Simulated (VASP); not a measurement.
# RbCl (Fm-3m) in VASP: further runs

RbCl is run at these levels: PBEsol; tasks: single point.

Everything below comes from runs of VASP 6.6.1. Logs are shortened: lines on timing, memory, paths and dates and some standing lists are left out, and cuts for length are marked.

## (1) The cell of the first run

Symmetry: Fm-3m, No. 225, cubic system. The conventional cell has a = 6.414 Å, b = 6.414 Å, c = 6.414 Å, α = 90.00°, β = 90.00°, γ = 90.00°. Within 4.2 Å of Rb (site symmetry m-3m) lie 6 Cl at 3.21 Å. Cl (site symmetry m-3m) has 6 Rb at 3.21 Å within 4.2 Å.

## (2) Single point, PBEsol, non-collinear spin, zero start, spin-orbit coupling

The input, INCAR:

```
  PREC = Accurate
  ENCUT = 500
  EDIFF = 1E-6
  ISMEAR = 0
  SIGMA = 0.05
  LREAL = F
  LASPH = T
  NELM = 200
  ALGO = Normal
  ISIF = 2
  LWAVE = F
  LCHARG = F
  LNONCOLLINEAR = T
  MAGMOM = 0 0 0 0 0 0
  LORBIT = 11
  LSORBIT = T
  GGA_COMPAT = F
  LORBMOM = T
  GGA = PS
  NBANDS = 28
```

The input, KPOINTS:

```
Automatic mesh
0
Gamma
  7 7 7
```

The input, POSCAR:

```
RbCl
1.0
    0.0000000000      3.2071649199      3.2071649199
    3.2071649199      0.0000000000      3.2071649199
    3.2071649199      3.2071649199      0.0000000000
Rb Cl
1 1
Direct
    0.0000000000      0.0000000000      0.0000000000
    0.5000000000      0.5000000000      0.5000000000
```

Potentials or basis: VASP PAW PBE potentials, release 64 (Rb_sv, Cl).

Launch:

```bash
$ cat potpaw_PBE.64/Rb_sv/POTCAR potpaw_PBE.64/Cl/POTCAR > POTCAR
$ mpirun -np 1 vasp_ncl > vasp.out
```

OUTCAR:

```text
PREC = Accurate
   ENCUT = 500
   EDIFF = 1E-6
   ISMEAR = 0
   LREAL = F
   LASPH = T
   NELM = 200
   ISIF = 2
   LNONCOLLINEAR = T
   LORBIT = 11
   LSORBIT = T
   GGA = PS

 ion  position               nearest neighbor table
   1  0.000  0.000  0.000-   2 3.21   2 3.21   2 3.21   2 3.21   2 3.21   2 3.21
   2  0.500  0.500  0.500-   1 3.21   1 3.21   1 3.21   1 3.21   1 3.21   1 3.21

  LATTYP: Found a face centered cubic cell.
 ALAT       =     6.4143298398

  Lattice vectors:

 A1 = (   0.0000000000,   3.2071649199,   3.2071649199)
 A2 = (   3.2071649199,   0.0000000000,   3.2071649199)
 A3 = (   3.2071649199,   3.2071649199,   0.0000000000)

Analysis of symmetry for initial positions (statically):
=====================================================================
 Subroutine PRICEL returns:
 Original cell was already a primitive cell.

 Routine SETGRP: Setting up the symmetry group for a
 face centered cubic supercell.

 Subroutine GETGRP returns: Found 48 space group operations
 (whereof 48 operations were pure point group operations)
 out of a pool of 48 trial point group operations.

The static configuration has the point symmetry O_h .

Analysis of symmetry for dynamics (positions and initial velocities):
=====================================================================
 Subroutine PRICEL returns:
 Original cell was already a primitive cell.

 Routine SETGRP: Setting up the symmetry group for a
 face centered cubic supercell.

 Subroutine GETGRP returns: Found 48 space group operations
 (whereof 48 operations were pure point group operations)
 out of a pool of 48 trial point group operations.

The dynamic configuration has the point symmetry O_h .

Analysis of structural, dynamic, and magnetic symmetry:
=====================================================================
 Subroutine PRICEL returns:
 Original cell was already a primitive cell.

 Routine SETGRP: Setting up the symmetry group for a
 face centered cubic supercell.

 Subroutine GETGRP returns: Found 48 space group operations
 (whereof 48 operations were pure point group operations)
 out of a pool of 48 trial point group operations.

The overall configuration has the point symmetry O_h .

 Subroutine INISYM returns: Found 48 space group operations
 (whereof 48 operations are pure point group operations),
 and found     1 'primitive' translations

----------------------------------------------------------------------------------------

                                     Primitive cell

  volume of cell :      65.9772

  direct lattice vectors                    reciprocal lattice vectors
     0.000000000  3.207164920  3.207164920    -0.155900932  0.155900932  0.155900932
     3.207164920  0.000000000  3.207164920     0.155900932 -0.155900932  0.155900932
     3.207164920  3.207164920  0.000000000     0.155900932  0.155900932 -0.155900932

  length of vectors
     4.535616126  4.535616126  4.535616126     0.270028335  0.270028335  0.270028335

  position of ions in fractional coordinates (direct lattice)
     0.000000000  0.000000000  0.000000000
     0.500000000  0.500000000  0.500000000

  ion indices of the primitive-cell ions
   primitive index   ion index
                 1           1
                 2           2

----------------------------------------------------------------------------------------

 KPOINTS: Automatic mesh

Automatic generation of k-mesh.
 Grid dimensions read from file:
 generate k-points for:    7    7    7

 Generating k-lattice:

  Cartesian coordinates                     Fractional coordinates (reciprocal lattice)
    -0.022271562  0.022271562  0.022271562     0.142857143  0.000000000  0.000000000
[... 93 lines left out ...]

 number of electron      15.9999998 magnetization      -0.0000000     -0.0000000      0.0000000

 number of electron      15.9999998 magnetization       0.0000000      0.0000000     -0.0000000

 Free energy of the ion-electron system (eV)
  ---------------------------------------------------
  ext. energy  EPLUGINS =         0.00000000
  ---------------------------------------------------
  free energy    TOTEN  =        -6.90719034 eV

  energy without entropy =       -6.90719034  energy(sigma->0) =       -6.90719034

 E-fermi :  -1.4011     XC(G=0):  -7.8601

 val. band max:       -1.6011891185   @ k =   0.0000   0.0000   0.0000
 cond. band min:       3.4268100630   @ k =   0.0000   0.0000   0.0000
 fundamental gap:      5.0279991815
 Fermi energy:        -1.4010910458

 k-point     1 :       0.0000    0.0000    0.0000
  band No.  band energies     occupation
      1     -25.3542      1.00000
      2     -25.3542      1.00000
      3     -13.6928      1.00000
      4     -13.6928      1.00000
      5      -9.9879      1.00000
      6      -9.9879      1.00000
[... 609 lines left out ...]
     27      10.0583      0.00000
     28      10.0583      0.00000

------------------------ aborting loop because EDIFF is reached ----------------------------------------

  FORCE on cell =-STRESS in cart. coord.  units (eV):
  Direction    XX          YY          ZZ          XY          YZ          ZX
  --------------------------------------------------------------------------------------
  -------------------------------------------------------------------------------------
  Total        0.4850241      0.4850241      0.4850241      0.0000000      0.0000000     -0.0000000
  in kB       11.7782298     11.7782298     11.7782298      0.0000000      0.0000000     -0.0000000
  external PRESSURE =      11.7782298 kB  Pullay stress =       0.0000000 kB

 VOLUME and BASIS-vectors are now :
 -----------------------------------------------------------------------------
  energy-cutoff  :      500.00
  volume of cell :       65.98
      direct lattice vectors                 reciprocal lattice vectors
     0.000000000  3.207164920  3.207164920    -0.155900932  0.155900932  0.155900932
     3.207164920  0.000000000  3.207164920     0.155900932 -0.155900932  0.155900932
     3.207164920  3.207164920  0.000000000     0.155900932  0.155900932 -0.155900932

 POSITION                                       TOTAL-FORCE (eV/Angst)
 -----------------------------------------------------------------------------------
      0.00000      0.00000      0.00000        -0.000000      0.000000     -0.000000
      3.20716      3.20716      3.20716         0.000000     -0.000000      0.000000
 -----------------------------------------------------------------------------------
    total drift:                                0.000000      0.000000      0.000000

  FREE ENERGIE OF THE ION-ELECTRON SYSTEM (eV)
  ---------------------------------------------------
  free  energy   TOTEN  =        -6.9071903407 eV

  energy  without entropy=       -6.9071903407  energy(sigma->0) =       -6.90719034

 orbital moment (x)

 # of ion     p       d       tot
 ----------------------------------------
  1         0.000   0.000   0.000
  2         0.000   0.000   0.000
 ----------------------------------------
            0.000   0.000   0.000

 orbital moment (y)

 # of ion     p       d       tot
 ----------------------------------------
  1        -0.000   0.000  -0.000
  2        -0.000   0.000  -0.000
 ----------------------------------------
           -0.000   0.000  -0.000

 orbital moment (z)

 # of ion     p       d       tot
 ----------------------------------------
  1         0.000   0.000   0.000
  2         0.000   0.000   0.000
 ----------------------------------------
            0.000   0.000   0.000

 Spin-Orbit-Coupling matrix elements

 Ion:    1  E_soc:     -0.0526611
 l=   1
     0.0000000    -0.0087729    -0.0087729
    -0.0087729     0.0000000    -0.0087729
    -0.0087729    -0.0087729     0.0000000
 l=   2
     0.0000000     0.0000002     0.0000000     0.0000002    -0.0000041
     0.0000002     0.0000000    -0.0000031     0.0000002    -0.0000010
     0.0000000    -0.0000031     0.0000000    -0.0000031     0.0000000
     0.0000002     0.0000002    -0.0000031     0.0000000    -0.0000010
    -0.0000041    -0.0000010     0.0000000    -0.0000010     0.0000000
 l=   3
     0.0000000     0.0000000     0.0000000     0.0000000     0.0000000     0.0000000     0.0000000
     0.0000000     0.0000000     0.0000000     0.0000000     0.0000000     0.0000000     0.0000000
     0.0000000     0.0000000     0.0000000     0.0000000     0.0000000     0.0000000     0.0000000
     0.0000000     0.0000000     0.0000000     0.0000000     0.0000000     0.0000000     0.0000000
     0.0000000     0.0000000     0.0000000     0.0000000     0.0000000     0.0000000     0.0000000
     0.0000000     0.0000000     0.0000000     0.0000000     0.0000000     0.0000000     0.0000000
     0.0000000     0.0000000     0.0000000     0.0000000     0.0000000     0.0000000     0.0000000

 Ion:    2  E_soc:     -0.0030329
 l=   1
     0.0000000    -0.0005055    -0.0005055
    -0.0005055     0.0000000    -0.0005055
    -0.0005055    -0.0005055     0.0000000
 l=   2
     0.0000000     0.0000000     0.0000000     0.0000000     0.0000000
     0.0000000     0.0000000     0.0000000     0.0000000     0.0000000
     0.0000000     0.0000000     0.0000000     0.0000000     0.0000000
     0.0000000     0.0000000     0.0000000     0.0000000     0.0000000
     0.0000000     0.0000000     0.0000000     0.0000000     0.0000000
 l=   3
     0.0000000     0.0000000     0.0000000     0.0000000     0.0000000     0.0000000     0.0000000
     0.0000000     0.0000000     0.0000000     0.0000000     0.0000000     0.0000000     0.0000000
     0.0000000     0.0000000     0.0000000     0.0000000     0.0000000     0.0000000     0.0000000
     0.0000000     0.0000000     0.0000000     0.0000000     0.0000000     0.0000000     0.0000000
     0.0000000     0.0000000     0.0000000     0.0000000     0.0000000     0.0000000     0.0000000
     0.0000000     0.0000000     0.0000000     0.0000000     0.0000000     0.0000000     0.0000000
     0.0000000     0.0000000     0.0000000     0.0000000     0.0000000     0.0000000     0.0000000

 total charge

# of ion       s       p       d       tot
------------------------------------------
    1        1.939   5.353   0.029   7.321
    2        1.580   3.546   0.000   5.126
--------------------------------------------------
tot          3.519   8.900   0.029  12.447

 magnetization (x)

# of ion       s       p       d       tot
------------------------------------------
    1       -0.000  -0.000  -0.000  -0.000
    2        0.000   0.000   0.000   0.000
--------------------------------------------------
tot         -0.000   0.000  -0.000  -0.000

 magnetization (y)

# of ion       s       p       d       tot
------------------------------------------
    1       -0.000  -0.000  -0.000  -0.000
    2        0.000   0.000   0.000   0.000
--------------------------------------------------
tot         -0.000   0.000  -0.000  -0.000

 magnetization (z)

# of ion       s       p       d       tot
------------------------------------------
    1       -0.000  -0.000  -0.000  -0.000
    2       -0.000   0.000   0.000  -0.000
--------------------------------------------------
tot         -0.000  -0.000  -0.000  -0.000
```

Wall time 47 s (1 thread of Intel Xeon 6975P-C (Granite Rapids), shared host); peak memory 0.39 GiB.

What came out:

```yaml
Free_energy: -6.9072 eV
Pressure: 1.2 GPa
Net_moment: 0.00 μB per cell
Valence_electrons_inside_the_program's_atomic_spheres: Rb 7.32; Cl 5.13
```

Moments on the atoms (μB; x, y, z):
```
Rb  0.00 0.00 0.00
Cl  0.00 0.00 0.00
```

Caveat: the PAW data sets were made with another functional, which shifts forces and pressure a little.

## (3) Single point, PBEsol, non-collinear spin, zero start, spin-orbit coupling

This run uses another cell than the first one, of 33.69 Å³/atom.

The input, INCAR:

```
SYSTEM = RbCl
PREC = Accurate ; ENCUT = 500
EDIFF = 1E-6 ; ISMEAR = 0
SIGMA = 0.05 ; LREAL = .FALSE.
LASPH = .TRUE. ; NELM = 200
ALGO = Normal ; ISIF = 2
LWAVE = .FALSE. ; LCHARG = .FALSE.
MAGMOM = 0 0 0 0 0 0 ; LORBIT = 11
LSORBIT = .TRUE. ; GGA_COMPAT = .FALSE.
LORBMOM = .TRUE. ; GGA = PS
NBANDS = 28
```

The input, KPOINTS:

```
regular mesh
0
G
  7 7 7
  0 0 0
```

The input, POSCAR:

```
RbCl
1.0
    0.0000000000      3.2297513325      3.2297513325
    3.2297513325      0.0000000000      3.2297513325
    3.2297513325      3.2297513325      0.0000000000
Rb Cl
1 1
Direct
    0.0000000000      0.0000000000      0.0000000000
    0.5000000000      0.5000000000      0.5000000000
```

Potentials or basis: VASP PAW PBE potentials, release 64 (Rb_sv, Cl).

Launch:

```bash
$ cat potpaw_PBE.64/Rb_sv/POTCAR potpaw_PBE.64/Cl/POTCAR > POTCAR
$ mpirun -np 1 vasp_ncl > vasp.out
```

Wall time 44 s (1 thread of Intel Xeon 6975P-C (Granite Rapids), shared host); peak memory 0.39 GiB.

It converged, with:

```
Free energy                                           : -6.9158 eV
Pressure                                              : 0.7 GPa
Net moment                                            : 0.00 μB per cell
Valence electrons inside the program's atomic spheres : Rb 7.32; Cl 5.12
```

Moments on the atoms (μB; x, y, z):
```
Rb  0.00 0.00 0.00
Cl  0.00 0.00 0.00
```

Caveat: the PAW data sets were made with another functional, which shifts forces and pressure a little.

## (4) Single point, PBEsol, non-collinear spin, zero start, spin-orbit coupling

This run uses another cell than the first one, of 34.39 Å³/atom.

The input, INCAR:

```
ALGO = Normal ; EDIFF = 1E-6
ENCUT = 500 ; GGA = PS
GGA_COMPAT = False ; ISIF = 2
ISMEAR = 0 ; LASPH = True
LCHARG = False ; LORBIT = 11
LORBMOM = True ; LREAL = False
LSORBIT = True ; LWAVE = False
MAGMOM = 0 0 0 0 0 0 ; NBANDS = 28
NELM = 200 ; PREC = Accurate
SIGMA = 0.05
```

The input, KPOINTS:

```
k-points
0
Gamma
  7 7 7
```

The input, POSCAR:

```
RbCl
1.0
    0.0000000000      3.2520261836      3.2520261836
    3.2520261836      0.0000000000      3.2520261836
    3.2520261836      3.2520261836      0.0000000000
Rb Cl
1 1
Direct
    0.0000000000      0.0000000000      0.0000000000
    0.5000000000      0.5000000000      0.5000000000
```

Launch:

```bash
$ cat potpaw_PBE.64/Rb_sv/POTCAR potpaw_PBE.64/Cl/POTCAR > POTCAR
$ mpirun -np 1 vasp_ncl > vasp.out
```

Run time: 52 s. Hardware: 1 thread of Intel Xeon 6975P-C (Granite Rapids), shared host; peak memory 0.39 GiB.

It converged, with:

```
Free energy                                           : -6.9207 eV
Pressure                                              : 0.3 GPa
Net moment                                            : 0.00 μB per cell
Valence electrons inside the program's atomic spheres : Rb 7.32; Cl 5.12
```

Moments on the atoms (μB; x, y, z):
```
Rb  0.00 0.00 0.00
Cl  0.00 0.00 0.00
```

Caveat: the PAW data sets were made with another functional, which shifts forces and pressure a little.

## (5) The runs side by side

| cell | pressure (GPa) | moment (μB) |
| --- | --- | --- |
| a = 4.536 Å, angles 60.0°, 2 atoms | 1.2 | 0.00 |
| a = 4.568 Å, angles 60.0°, 2 atoms | 0.7 | 0.00 |
| a = 4.599 Å, angles 60.0°, 2 atoms | 0.3 | 0.00 |

Alike in all rows: task single point; level PBEsol; potentials or basis VASP PAW PBE potentials, release 64 (Rb_sv, Cl); spin non-collinear, zero start, SOC; k mesh 7 × 7 × 7; cutoff (eV) 500; smearing gaussian 0.05 eV.

Caveats: the PAW data sets were made with another functional, which shifts forces and pressure a little.

Total energies depend on the potentials used, so only differences within one code and one set of settings carry meaning.
